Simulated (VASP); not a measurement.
# InSb (I-4m2) in VASP: single point with r2SCAN

Aim: the single point of InSb with r2SCAN.

All numbers are computed with VASP 6.6.1; they aren't measurements. Logs are shortened: lines on timing, memory, paths and dates and some standing lists are left out, and cuts for length are marked.

## (1) The cell of the first run

Symmetry: I-4m2, No. 119, tetragonal system. Conventional cell: a = 5.806 Å, b = 5.806 Å, c = 3.170 Å, α = 90.00°, β = 90.00°, γ = 90.00°. In (site symmetry -4m2) has 8 Sb at 3.01 to 3.75 Å and 2 In at 3.17 Å within 4.0 Å. Sb (site symmetry -4m2) has 8 In at 3.01 to 3.75 Å and 2 Sb at 3.17 Å within 4.0 Å.

## (2) Single point, r2SCAN

The input, POSCAR:

```
InSb
1.0
   -2.9029705938      2.9029705938      1.5849190154
    2.9029705938     -2.9029705938      1.5849190154
    2.9029705938      2.9029705938     -1.5849190154
In Sb
1 1
Direct
    0.7500000000      0.2500000000      0.5000000000
    0.0000000000      0.0000000000      0.0000000000
```

The input, INCAR.step1:

```
SYSTEM = InSb
  PREC = Accurate
  ENCUT = 550
  ISMEAR = 0
  SIGMA = 0.1
  LREAL = .False.
  LASPH = .True.
  NELM = 120
  NBANDS = 16
  GGA = PE
  ALGO = Normal
  EDIFF = 1E-5
  LWAVE = .True.
  LCHARG = .False.
  GGA_COMPAT = .False.
```

The input, INCAR.step2:

```
SYSTEM = InSb
  PREC = Accurate
  ENCUT = 550
  EDIFF = 1E-6
  ISMEAR = 0
  SIGMA = 0.1
  LREAL = .False.
  LASPH = .True.
  NELM = 120
  ALGO = Normal
  ISIF = 2
  LWAVE = .False.
  LCHARG = .False.
  METAGGA = R2SCAN
  LMIXTAU = .True.
  NBANDS = 16
  ISTART = 1
  GGA_COMPAT = .False.
```

The input, KPOINTS:

```
regular mesh
0
Gamma
  14 14 14
  0 0 0
```

Potentials or basis: VASP PAW PBE potentials, release 64 (In_d, Sb).

Run with:

```bash
$ cat potpaw_PBE.64/In_d/POTCAR potpaw_PBE.64/Sb/POTCAR > POTCAR
$ cp INCAR.step1 INCAR
$ mpirun -np 1 vasp_std > vasp.out
$ cp INCAR.step2 INCAR
$ mpirun -np 1 vasp_std > vasp.out
```

OUTCAR:

```text
SYSTEM = InSb
   PREC = Accurate
   ENCUT = 550
   EDIFF = 1E-6
   ISMEAR = 0
   LREAL = .False.
   LASPH = .True.
   NELM = 120
   ISIF = 2
   METAGGA = R2SCAN
   ISTART = 1

 ion  position               nearest neighbor table
   1  0.750  0.250  0.500-   2 3.01   2 3.01   2 3.01   2 3.01   2 3.75   2 3.75   2 3.75   2 3.75

   2  0.000  0.000  0.000-   1 3.01   1 3.01   1 3.01   1 3.01   1 3.75   1 3.75   1 3.75   1 3.75

  LATTYP: Found a body centered tetragonal cell.
 ALAT       =     5.8059411876
 C/A-ratio  =     0.5459645436

  Lattice vectors:

 A1 = (  -2.9029705938,   2.9029705938,   1.5849190154)
 A2 = (   2.9029705938,  -2.9029705938,   1.5849190154)
 A3 = (   2.9029705938,   2.9029705938,  -1.5849190154)

Analysis of symmetry for initial positions (statically):
=====================================================================
 Subroutine PRICEL returns:
 Original cell was already a primitive cell.

 Routine SETGRP: Setting up the symmetry group for a
 body centered tetragonal supercell.

 Subroutine GETGRP returns: Found  8 space group operations
 (whereof  8 operations were pure point group operations)
 out of a pool of 16 trial point group operations.

The static configuration has the point symmetry D_2d.

Analysis of symmetry for dynamics (positions and initial velocities):
=====================================================================
 Subroutine PRICEL returns:
 Original cell was already a primitive cell.

 Routine SETGRP: Setting up the symmetry group for a
 body centered tetragonal supercell.

 Subroutine GETGRP returns: Found  8 space group operations
 (whereof  8 operations were pure point group operations)
 out of a pool of 16 trial point group operations.

The dynamic configuration has the point symmetry D_2d.

 Subroutine INISYM returns: Found  8 space group operations
 (whereof  8 operations are pure point group operations),
 and found     1 'primitive' translations

----------------------------------------------------------------------------------------

                                     Primitive cell

  volume of cell :      53.4260

  direct lattice vectors                    reciprocal lattice vectors
    -2.902970594  2.902970594  1.584919015     0.000000000  0.172237363  0.315473532
     2.902970594 -2.902970594  1.584919015     0.172237363  0.000000000  0.315473532
     2.902970594  2.902970594 -1.584919015     0.172237363  0.172237363  0.000000000

  length of vectors
     4.400732305  4.400732305  4.400732305     0.359429073  0.359429073  0.243580415

  position of ions in fractional coordinates (direct lattice)
     0.750000000  0.250000000  0.500000000
     0.000000000  0.000000000  0.000000000

  ion indices of the primitive-cell ions
   primitive index   ion index
                 1           1
                 2           2

----------------------------------------------------------------------------------------

 KPOINTS: regular mesh

Automatic generation of k-mesh.
 Grid dimensions read from file:
 generate k-points for:   14   14   14

 Generating k-lattice:

  Cartesian coordinates                     Fractional coordinates (reciprocal lattice)
     0.000000000  0.012302669  0.022533824     0.071428571  0.000000000  0.000000000
     0.012302669  0.000000000  0.022533824     0.000000000  0.071428571  0.000000000
     0.012302669  0.012302669  0.000000000     0.000000000  0.000000000  0.071428571

  Length of vectors
     0.025673505  0.025673505  0.017398601

  Shift w.r.t. Gamma in fractional coordinates (k-lattice)
     0.000000000  0.000000000  0.000000000

 Subroutine IBZKPT returns following result:
 ===========================================

 Found    244 irreducible k-points:

 Following reciprocal coordinates:
            Coordinates               Weight
  0.000000  0.000000  0.000000      1.000000
  0.071429  0.000000  0.000000      8.000000
  0.142857 -0.000000  0.000000      8.000000
  0.214286  0.000000 -0.000000      8.000000
  0.285714  0.000000  0.000000      8.000000
  0.357143  0.000000  0.000000      8.000000
[... 16 lines left out ...]
  0.214286  0.142857  0.000000     16.000000
  0.285714  0.142857  0.000000     16.000000
 [... further k-points ...]
   k-points           NKPTS =    244   k-points in BZ     NKDIM =    244   number of bands    NBANDS=     16
   number of dos      NEDOS =    301   number of ions     NIONS =      2
   total plane-waves  NPLWV =  46656
   dimension x,y,z NGX =    36 NGY =   36 NGZ =   36
   dimension x,y,z NGXF=    72 NGYF=   72 NGZF=   72
   ions per type =               1   1
   NGX,Y,Z   is equivalent  to a cutoff of  13.60, 13.60, 13.60 a.u.
   NGXF,Y,Z  is equivalent  to a cutoff of  27.20, 27.20, 27.20 a.u.
 SYSTEM =  InSb
   PREC   = accura    normal or accurate (medium, high low for compatibility)
   ISTART =      1    job   : 0-new  1-cont  2-samecut
   ICHARG =      0    charge: 1-file 2-atom 10-const
   ISPIN  =      1    spin polarized calculation?
   LNONCOLLINEAR =      F non collinear calculations
   LSORBIT =      F    spin-orbit coupling
   LASPH  =      T    aspherical Exc in radial PAW
   ENCUT  =  550.0 eV  40.42 Ry    6.36 a.u.   8.42  8.42  8.42*2*pi/ulx,y,z
   NELM   =    120;   NELMIN=  2; NELMDL=  0     # of ELM steps
   EDIFF  = 0.1E-05   stopping-criterion for ELM
   LREAL  =      F    real-space projection
   EDIFFG = 0.1E-04   stopping-criterion for IOM
   NSW    =      0    number of steps for IOM
   IBRION =     -1    ionic relax: 0-MD 1-quasi-New 2-CG
   NFREE  =      0    steps in history (QN), initial steepest desc. (CG)
   ISIF   =      2    stress and relaxation
   ISYM   =      2    0-nonsym 1-usesym 2-fastsym
   POTIM  = 0.5000    time-step for ionic-motion
   TEBEG  =    0.0;   TEEND  =   0.0 temperature during run
   PSTRESS=    0.0 pullay stress
   NELECT =      18.0000    total number of electrons
   NUPDOWN=      -1.0000    fix difference up-down
   EMIN   =  10.00;   EMAX   =-10.00  energy-range for DOS
   EFERMI =   0.00;   METHOD = LEGACY
   ISMEAR =     0;   SIGMA  =   0.10  broadening in eV -4-tet -1-fermi 0-gaus
   EFERMI_NEDOS =   21; number of points for ismear=-14 and -15
   IALGO  =     38    algorithm
   IMIX   =      4    mixing-type and parameters
     AMIX     =   0.40;   BMIX     =  1.00
     AMIX_MAG =   1.60;   BMIX_MAG =  1.00
  volume/ion in A,a.u.               =      26.71       180.27
  Fermi-wavevector in a.u.,A,eV,Ry     =   1.139152  2.152685 17.655825  1.297667
  Thomas-Fermi vector in A             =   2.275855
   LORBIT       =      0    0 simple, 1 ext, 2 COOP (PROOUT), +10 PAW based schemes
   METAGGA = R2SCAN    functional components
   LHFCALC =     F    Hartree Fock is set to
   AEXX    =    0.0000 exact exchange contribution
   IVDW    =     0    specifies the selected vdW correction
   LEPSILON=     F    determine dielectric tensor
   LRPA    =     F    only Hartree local field effects (RPA)
 non-spin polarized calculation
 Gauss-broadening in eV      SIGMA  =   0.10
  energy-cutoff  :      550.00
  volume of cell :       53.43
 maximum number of plane-waves:      1586
 NGX is ok and might be reduce to    36

 number of electron      17.9999995 magnetization

 Free energy of the ion-electron system (eV)
  ---------------------------------------------------
  ext. energy  EPLUGINS =         0.00000000
  ---------------------------------------------------
  free energy    TOTEN  =       -48.33688181 eV

  energy without entropy =      -48.33231345  energy(sigma->0) =      -48.33459763

 E-fermi :   7.7684     XC(G=0): -10.7428

 val. band max:        7.7654438561   @ k =   0.4286   0.3571   0.0714
 cond. band min:       7.7700050042   @ k =  -0.2857  -0.4286   0.0714
 fundamental gap:      0.0045611481
 Fermi energy:         7.7684147570

 k-point     1 :       0.0000    0.0000    0.0000
  band No.  band energies     occupation
      1      -7.7282      2.00000
      2      -7.4617      2.00000
      3      -7.4477      2.00000
      4      -7.3388      2.00000
      5      -7.3388      2.00000
      6      -4.4601      2.00000
[... 8 lines left out ...]
     15      17.6079      0.00000
     16      18.5803      0.00000

 k-point     2 :       0.0714    0.0000    0.0000
  band No.  band energies     occupation
      1      -7.7051      2.00000
      2      -7.4626      2.00000
      3      -7.4450      2.00000
      4      -7.3487      2.00000
      5      -7.3487      2.00000
      6      -4.3577      2.00000
[... 8 lines left out ...]
     15      17.8426      0.00000
     16      18.0730      0.00000

 k-point     3 :       0.1429   -0.0000    0.0000
  band No.  band energies     occupation
      1      -7.6404      2.00000
      2      -7.4652      2.00000
      3      -7.4375      2.00000
      4      -7.3764      2.00000
      5      -7.3758      2.00000
      6      -4.0512      2.00000
[... 8 lines left out ...]
     15      16.7951      0.00000
     16      17.0640      0.00000

 k-point     4 :       0.2143    0.0000   -0.0000
  band No.  band energies     occupation
      1      -7.5472      2.00000
      2      -7.4696      2.00000
      3      -7.4326      2.00000
      4      -7.4152      2.00000
      5      -7.4090      2.00000
      6      -3.5447      2.00000
[... 8 lines left out ...]
     15      15.9366      0.00000
     16      17.0322      0.00000
[... 324 lines left out ...]
 k-point    22 :       0.1429    0.1429    0.0000
  band No.  band energies     occupation
      1      -7.4755      2.00000
      2      -7.4685      2.00000
      3      -7.4559      2.00000
      4      -7.4350      2.00000
      5      -7.4126      2.00000
      6      -3.0077      2.00000
[... 8 lines left out ...]
     15      15.7631      0.00000
     16      16.3163      0.00000

 k-point    23 :       0.2143    0.1429    0.0000
  band No.  band energies     occupation
      1      -7.5089      2.00000
      2      -7.5012      2.00000
      3      -7.4671      2.00000
      4      -7.4026      2.00000
      5      -7.3422      2.00000
      6      -2.2262      2.00000
[... 8 lines left out ...]
     15      15.6134      0.00000
     16      16.8064      0.00000

 k-point    24 :       0.2857    0.1429    0.0000
  band No.  band energies     occupation
      1      -7.5379      2.00000
      2      -7.5274      2.00000
      3      -7.4717      2.00000
      4      -7.3927      2.00000
      5      -7.2739      2.00000
      6      -1.3615      2.00000
[... 8 lines left out ...]
     15      15.9787      0.00000
     16      17.7135      0.00000

 [... further k-points ...]
[... 5 lines left out ...]
  --------------------------------------------------------------------------------------
  -------------------------------------------------------------------------------------
  Total        0.5444702      0.5444702      0.6687656      0.0000000      0.0000000      0.0000000
  in kB       16.3279767     16.3279767     20.0554400      0.0000000      0.0000000      0.0000000
  external PRESSURE =      17.5704645 kB  Pullay stress =       0.0000000 kB

 VOLUME and BASIS-vectors are now :
 -----------------------------------------------------------------------------
  energy-cutoff  :      550.00
  volume of cell :       53.43
      direct lattice vectors                 reciprocal lattice vectors
    -2.902970594  2.902970594  1.584919015     0.000000000  0.172237363  0.315473532
     2.902970594 -2.902970594  1.584919015     0.172237363  0.000000000  0.315473532
     2.902970594  2.902970594 -1.584919015     0.172237363  0.172237363  0.000000000

 POSITION                                       TOTAL-FORCE (eV/Angst)
 -----------------------------------------------------------------------------------
     -0.00000      2.90297      0.79246        -0.000000      0.000000     -0.000000
      0.00000      0.00000      0.00000         0.000000     -0.000000      0.000000
 -----------------------------------------------------------------------------------
    total drift:                               -0.000000      0.000000     -0.000000

  FREE ENERGIE OF THE ION-ELECTRON SYSTEM (eV)
  ---------------------------------------------------
  free  energy   TOTEN  =       -48.3368818050 eV

  energy  without entropy=      -48.3323134515  energy(sigma->0) =      -48.33459763
```

Run time: 17 min. Hardware: 1 thread of Oxide Virtual Turin-like, shared host; peak memory 0.36 GiB.

What came out:

```yaml
Free_energy: -48.3369 eV
Pressure: 1.8 GPa
Band_gap_on_the_k_mesh: zero (bands 9 and 10 overlap by 4.48 eV)
```

Levels at points of the mesh, in eV from the Fermi level:
| k point | band 5 | band 6 | band 7 | band 8 | band 9 | band 10 | band 11 | band 12 | band 13 | band 14 |
| --- | --- | --- | --- | --- | --- | --- | --- | --- | --- | --- |
| (0.00, 0.00, 0.00) | -15.11 | -12.23 | -3.16 | -2.39 | -2.39 | 3.52 | 5.15 | 6.99 | 6.99 | 9.08 |
| (0.50, 0.00, 0.00) | -15.01 | -8.45 | -5.40 | -2.35 | -1.51 | -1.27 | 2.72 | 3.26 | 5.37 | 7.93 |
| (0.50, 0.50, 0.00) | -15.09 | -10.99 | -8.01 | -0.58 | 1.82 | 1.95 | 2.14 | 4.59 | 8.21 | 8.96 |
| (0.50, 0.50, 0.50) | -15.10 | -9.85 | -5.79 | -5.15 | -5.15 | 4.01 | 6.16 | 9.98 | 9.98 | 13.14 |

Caveat: the PAW data sets were made with another functional, which shifts forces and pressure a little; spin-orbit coupling is left out, which moves the levels of the heavy elements.
